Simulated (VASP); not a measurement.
**BaO: single point with LDA**

Crystal: BaO.

```
Ba O
1.0
     0.00000    2.71701    2.71701
     2.71701    0.00000    2.71701
     2.71701    2.71701    0.00000
Ba O
1 1
Direct
  0.00000 0.00000 0.00000
  0.50000 0.50000 0.50000
```

```json
{
 "Program": "VASP 6.6.1",
 "Task": "single point",
 "Functional": "LDA",
 "Potentials or basis": "VASP PAW LDA potentials, release 64 (Ba_sv, O)",
 "Cutoff": "600 eV",
 "k mesh": "7 × 7 × 7",
 "Occupations": "gaussian, width 0.01 eV",
 "Spin": "no spin polarisation",
 "Dipole correction": "no",
 "Further INCAR settings": "ALGO = Normal; EDIFF = 1e-06; NBANDS = 15"
}
```

- Pressure: 2.2 GPa
- Band gap on the k mesh: 1.75 eV (least direct gap 1.95 eV)

Levels at points of the mesh, in eV from the valence-band top:
| k point | band 6 | band 7 | band 8 | band 9 | band 10 | band 11 |
| --- | --- | --- | --- | --- | --- | --- |
| (0.00, 0.00, 0.00) | -0.47 | -0.47 | -0.47 | 3.62 | 4.60 | 4.60 |

Wall time 26 s on 1 thread of AMD EPYC 7R43 64-Core Processor (Zen 3), with other jobs on the host, peak memory 0.13 GiB.

Caveat: spin-orbit coupling is left out, which moves the levels of the heavy elements; an odd mesh through Γ misses points on the zone boundary, where band edges can lie. A hybrid or GW would open this gap; LDA tends to underestimate it.
